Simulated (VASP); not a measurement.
# Bi4BN3 (P-43m) in VASP: single point with PBE

Aim: the single point of Bi4BN3 with PBE.

Program: VASP 6.6.1. These are calculated values, not measurements. Logs are shortened: lines on timing, memory, paths and dates and some standing lists are left out, and cuts for length are marked.

### Step 1. The cell of the first run

Symmetry: P-43m, No. 215, cubic system. The conventional cell has a = 5.600 Å, b = 5.600 Å, c = 5.600 Å, α = 90.00°, β = 90.00°, γ = 90.00°. B (site symmetry -43m) has 4 Bi at 2.38 Å and 6 N at 2.80 Å within 3.1 Å. Within 3.1 Å of Bi (site symmetry 3m) lie 1 B at 2.38 Å and 3 N at 2.41 Å. Within 3.2 Å of N (site symmetry -42m) lie 4 Bi at 2.41 Å and 2 B at 2.80 Å.

The cell was generated, and may not be a known phase.

### Step 2. Single point, PBE

INCAR reads:

```
SYSTEM = Bi4BN3
  ALGO = Normal
  EDIFF = 1E-6
  ENCUT = 600
  GGA = PE
  GGA_COMPAT = .FALSE.
  ISIF = 2
  ISMEAR = 0
  LASPH = .TRUE.
  LCHARG = .FALSE.
  LREAL = .FALSE.
  LWAVE = .FALSE.
  NBANDS = 49
  NELM = 120
  PREC = Accurate
  SIGMA = 0.15
```

KPOINTS reads:

```
k-points
0
G
  2 2 2
  0 0 0
```

POSCAR reads:

```
Bi4BN3
1.0
    5.5998836195      0.0000000000      0.0000000000
    0.0000000000      5.5998836195      0.0000000000
    0.0000000000      0.0000000000      5.5998836195
B Bi N
1 4 3
Direct
    0.0000000000      0.0000000000      0.0000000000
    0.2457134498      0.2457134498      0.2457134498
    0.2457134498      0.7542865502      0.7542865502
    0.7542865502      0.2457134498      0.7542865502
    0.7542865502      0.7542865502      0.2457134498
    0.0000000000      0.0000000000      0.5000000000
    0.0000000000      0.5000000000      0.0000000000
    0.5000000000      0.0000000000      0.0000000000
```

Potentials or basis: VASP PAW PBE potentials, release 64 (B, Bi_d, N).

On the command line:

```console
> cat potpaw_PBE.64/B/POTCAR potpaw_PBE.64/Bi_d/POTCAR potpaw_PBE.64/N/POTCAR > POTCAR
> mpirun -np 1 vasp_std > vasp.out
```

OUTCAR:

```text
SYSTEM = Bi4BN3
   EDIFF = 1E-6
   ENCUT = 600
   GGA = PE
   ISIF = 2
   ISMEAR = 0
   LASPH = .TRUE.
   LREAL = .FALSE.
   NELM = 120
   PREC = Accurate

 ion  position               nearest neighbor table
   1  0.000  0.000  0.000-   2 2.38   3 2.38   4 2.38   5 2.38
   2  0.246  0.246  0.246-   1 2.38   6 2.41   7 2.41   8 2.41   3 3.89   4 3.89   5 3.89
   3  0.246  0.754  0.754-   1 2.38   6 2.41   7 2.41   8 2.41   2 3.89   4 3.89   5 3.89
   4  0.754  0.246  0.754-   1 2.38   6 2.41   7 2.41   8 2.41   2 3.89   3 3.89   5 3.89
   5  0.754  0.754  0.246-   1 2.38   6 2.41   7 2.41   8 2.41   2 3.89   3 3.89   4 3.89
   6  0.000  0.000  0.500-   2 2.41   3 2.41   4 2.41   5 2.41
   7  0.000  0.500  0.000-   2 2.41   3 2.41   4 2.41   5 2.41
   8  0.500  0.000  0.000-   2 2.41   3 2.41   4 2.41   5 2.41

  LATTYP: Found a simple cubic cell.
 ALAT       =     5.5998836195

  Lattice vectors:

 A1 = (   5.5998836195,   0.0000000000,   0.0000000000)
 A2 = (   0.0000000000,   5.5998836195,   0.0000000000)
 A3 = (   0.0000000000,   0.0000000000,   5.5998836195)

Analysis of symmetry for initial positions (statically):
=====================================================================
 Subroutine PRICEL returns:
 Original cell was already a primitive cell.

 Routine SETGRP: Setting up the symmetry group for a
 simple cubic supercell.

 Subroutine GETGRP returns: Found 24 space group operations
 (whereof 24 operations were pure point group operations)
 out of a pool of 48 trial point group operations.

The static configuration has the point symmetry T_d .

Analysis of symmetry for dynamics (positions and initial velocities):
=====================================================================
 Subroutine PRICEL returns:
 Original cell was already a primitive cell.

 Routine SETGRP: Setting up the symmetry group for a
 simple cubic supercell.

 Subroutine GETGRP returns: Found 24 space group operations
 (whereof 24 operations were pure point group operations)
 out of a pool of 48 trial point group operations.

The dynamic configuration has the point symmetry T_d .

 Subroutine INISYM returns: Found 24 space group operations
 (whereof 24 operations are pure point group operations),
 and found     1 'primitive' translations

----------------------------------------------------------------------------------------

                                     Primitive cell

  volume of cell :     175.6051

  direct lattice vectors                    reciprocal lattice vectors
     5.599883619  0.000000000  0.000000000     0.178575140  0.000000000  0.000000000
     0.000000000  5.599883619  0.000000000     0.000000000  0.178575140  0.000000000
     0.000000000  0.000000000  5.599883619     0.000000000  0.000000000  0.178575140

  length of vectors
     5.599883619  5.599883619  5.599883619     0.178575140  0.178575140  0.178575140

  position of ions in fractional coordinates (direct lattice)
     0.000000000  0.000000000  0.000000000
     0.245713450  0.245713450  0.245713450
     0.245713450  0.754286550  0.754286550
     0.754286550  0.245713450  0.754286550
     0.754286550  0.754286550  0.245713450
     0.000000000  0.000000000  0.500000000
     0.000000000  0.500000000  0.000000000
     0.500000000  0.000000000  0.000000000

  ion indices of the primitive-cell ions
   primitive index   ion index
                 1           1
                 2           2
                 3           3
                 4           4
                 5           5
                 6           6
                 7           7
                 8           8

----------------------------------------------------------------------------------------

 KPOINTS: k-points

Automatic generation of k-mesh.
 Grid dimensions read from file:
 generate k-points for:    2    2    2

 Generating k-lattice:

  Cartesian coordinates                     Fractional coordinates (reciprocal lattice)
     0.089287570  0.000000000  0.000000000     0.500000000  0.000000000  0.000000000
     0.000000000  0.089287570  0.000000000     0.000000000  0.500000000  0.000000000
     0.000000000  0.000000000  0.089287570     0.000000000  0.000000000  0.500000000

  Length of vectors
     0.089287570  0.089287570  0.089287570

  Shift w.r.t. Gamma in fractional coordinates (k-lattice)
     0.000000000  0.000000000  0.000000000

 Subroutine IBZKPT returns following result:
 ===========================================

 Found      4 irreducible k-points:

 Following reciprocal coordinates:
            Coordinates               Weight
  0.000000  0.000000  0.000000      1.000000
  0.500000  0.000000  0.000000      3.000000
  0.500000  0.500000  0.000000      3.000000
  0.500000  0.500000  0.500000      1.000000
   k-points           NKPTS =      4   k-points in BZ     NKDIM =      4   number of bands    NBANDS=     49
   number of dos      NEDOS =    301   number of ions     NIONS =      8
   total plane-waves  NPLWV = 110592
   dimension x,y,z NGX =    48 NGY =   48 NGZ =   48
   dimension x,y,z NGXF=    96 NGYF=   96 NGZF=   96
   ions per type =               1   4   3
   NGX,Y,Z   is equivalent  to a cutoff of  14.25, 14.25, 14.25 a.u.
   NGXF,Y,Z  is equivalent  to a cutoff of  28.50, 28.50, 28.50 a.u.
 SYSTEM =  Bi4BN3
   PREC   = accura    normal or accurate (medium, high low for compatibility)
   ISTART =      0    job   : 0-new  1-cont  2-samecut
   ICHARG =      2    charge: 1-file 2-atom 10-const
   ISPIN  =      1    spin polarized calculation?
   LNONCOLLINEAR =      F non collinear calculations
   LSORBIT =      F    spin-orbit coupling
   LASPH  =      T    aspherical Exc in radial PAW
   ENCUT  =  600.0 eV  44.10 Ry    6.64 a.u.  11.18 11.18 11.18*2*pi/ulx,y,z
   NELM   =    120;   NELMIN=  2; NELMDL= -5     # of ELM steps
   EDIFF  = 0.1E-05   stopping-criterion for ELM
   LREAL  =      F    real-space projection
   EDIFFG = 0.1E-04   stopping-criterion for IOM
   NSW    =      0    number of steps for IOM
   IBRION =     -1    ionic relax: 0-MD 1-quasi-New 2-CG
   NFREE  =      0    steps in history (QN), initial steepest desc. (CG)
   ISIF   =      2    stress and relaxation
   ISYM   =      2    0-nonsym 1-usesym 2-fastsym
   POTIM  = 0.5000    time-step for ionic-motion
   TEBEG  =    0.0;   TEEND  =   0.0 temperature during run
   PSTRESS=    0.0 pullay stress
   NELECT =      78.0000    total number of electrons
   NUPDOWN=      -1.0000    fix difference up-down
   EMIN   =  10.00;   EMAX   =-10.00  energy-range for DOS
   EFERMI =   0.00;   METHOD = LEGACY
   ISMEAR =     0;   SIGMA  =   0.15  broadening in eV -4-tet -1-fermi 0-gaus
   EFERMI_NEDOS =   21; number of points for ismear=-14 and -15
   IALGO  =     38    algorithm
   IMIX   =      4    mixing-type and parameters
     AMIX     =   0.40;   BMIX     =  1.00
     AMIX_MAG =   1.60;   BMIX_MAG =  1.00
  volume/ion in A,a.u.               =      21.95       148.13
  Fermi-wavevector in a.u.,A,eV,Ry     =   1.249091  2.360439 21.228190  1.560228
  Thomas-Fermi vector in A             =   2.383147
   LORBIT       =      0    0 simple, 1 ext, 2 COOP (PROOUT), +10 PAW based schemes
   GGA     = PE    functional components
   LHFCALC =     F    Hartree Fock is set to
   AEXX    =    0.0000 exact exchange contribution
   IVDW    =     0    specifies the selected vdW correction
   LEPSILON=     F    determine dielectric tensor
   LRPA    =     F    only Hartree local field effects (RPA)
 non-spin polarized calculation
 Gauss-broadening in eV      SIGMA  =   0.15
  energy-cutoff  :      600.00
  volume of cell :      175.61
 maximum number of plane-waves:      5904
 NGX is ok and might be reduce to    48

 number of electron      78.0000025 magnetization

 Free energy of the ion-electron system (eV)
  ---------------------------------------------------
  ext. energy  EPLUGINS =         0.00000000
  ---------------------------------------------------
  free energy    TOTEN  =       -39.80766710 eV

  energy without entropy =      -39.75003142  energy(sigma->0) =      -39.77884926

 E-fermi :   6.4830     XC(G=0):  -9.6964

 val. band max:        5.3901001871   @ k =   0.0000   0.0000   0.0000
 cond. band min:       6.5181866744   @ k =   0.5000   0.5000   0.0000
 fundamental gap:      1.1280864873
 Fermi energy:         6.4829854691

 k-point     1 :       0.0000    0.0000    0.0000
  band No.  band energies     occupation
      1     -17.0179      2.00000
      2     -17.0179      2.00000
      3     -16.9521      2.00000
      4     -16.9521      2.00000
      5     -16.9521      2.00000
      6     -16.9191      2.00000
[... 41 lines left out ...]
     48       9.5768      0.00000
     49       9.5768      0.00000

 k-point     2 :       0.5000    0.0000    0.0000
  band No.  band energies     occupation
      1     -16.9904      2.00000
      2     -16.9887      2.00000
      3     -16.9754      2.00000
      4     -16.9360      2.00000
      5     -16.9360      2.00000
      6     -16.9286      2.00000
[... 41 lines left out ...]
     48      10.6702      0.00000
     49      10.6702      0.00000

 k-point     3 :       0.5000    0.5000    0.0000
  band No.  band energies     occupation
      1     -16.9765      2.00000
      2     -16.9765      2.00000
      3     -16.9654      2.00000
      4     -16.9424      2.00000
      5     -16.9424      2.00000
      6     -16.9337      2.00000
[... 41 lines left out ...]
     48       9.9598      0.00000
     49      10.0229      0.00000

 k-point     4 :       0.5000    0.5000    0.5000
  band No.  band energies     occupation
      1     -16.9729      2.00000
      2     -16.9729      2.00000
      3     -16.9729      2.00000
      4     -16.9538      2.00000
      5     -16.9538      2.00000
      6     -16.9538      2.00000
[... 41 lines left out ...]
     48       9.8874      0.00000
     49       9.8874      0.00000

------------------------ aborting loop because EDIFF is reached ----------------------------------------

  FORCE on cell =-STRESS in cart. coord.  units (eV):
  Direction    XX          YY          ZZ          XY          YZ          ZX
  --------------------------------------------------------------------------------------
  -------------------------------------------------------------------------------------
  Total       -0.6410822     -0.6410822     -0.6410822      0.0000000     -0.0000000      0.0000000
  in kB       -5.8490761     -5.8490761     -5.8490761      0.0000000     -0.0000000      0.0000000
  external PRESSURE =      -5.8490761 kB  Pullay stress =       0.0000000 kB

 VOLUME and BASIS-vectors are now :
 -----------------------------------------------------------------------------
  energy-cutoff  :      600.00
  volume of cell :      175.61
      direct lattice vectors                 reciprocal lattice vectors
     5.599883619  0.000000000  0.000000000     0.178575140  0.000000000  0.000000000
     0.000000000  5.599883619  0.000000000     0.000000000  0.178575140  0.000000000
     0.000000000  0.000000000  5.599883619     0.000000000  0.000000000  0.178575140

 POSITION                                       TOTAL-FORCE (eV/Angst)
 -----------------------------------------------------------------------------------
      0.00000      0.00000      0.00000         0.000000      0.000000      0.000000
      1.37597      1.37597      1.37597        -0.019208     -0.019208     -0.019208
      1.37597      4.22392      4.22392        -0.019208      0.019208      0.019208
      4.22392      1.37597      4.22392         0.019208     -0.019208      0.019208
      4.22392      4.22392      1.37597         0.019208      0.019208     -0.019208
      0.00000      0.00000      2.79994         0.000000      0.000000      0.000000
      0.00000      2.79994      0.00000        -0.000000      0.000000     -0.000000
      2.79994      0.00000      0.00000        -0.000000      0.000000     -0.000000
 -----------------------------------------------------------------------------------
    total drift:                                0.000000      0.000000     -0.000000

  FREE ENERGIE OF THE ION-ELECTRON SYSTEM (eV)
  ---------------------------------------------------
  free  energy   TOTEN  =       -39.8076671047 eV

  energy  without entropy=      -39.7500314197  energy(sigma->0) =      -39.77884926
```

Wall time 76 s (1 thread of Intel Xeon 8481C, shared host); peak memory 0.32 GiB.

What came out:

```yaml
Free_energy: -39.8077 eV
Pressure: -0.6 GPa
Largest_force: 0.033 eV/Å
Band_gap_on_the_k_mesh: zero (bands 39 and 40 overlap by 1.40 eV)
```

Forces on the atoms (eV/Å):
```
B    0.000  0.000  0.000
Bi  -0.019 -0.019 -0.019
Bi  -0.019  0.019  0.019
Bi   0.019 -0.019  0.019
Bi   0.019  0.019 -0.019
N    0.000  0.000  0.000
N    0.000  0.000  0.000
N    0.000  0.000  0.000
```

Caveat: the k points lie up to 0.56 Å⁻¹ apart, too coarse for converged energies and pressures of a metal; spin-orbit coupling is left out, which moves the levels of the heavy elements.

The gap in the log of VASP goes by the Fermi energy; the results here count the filled bands.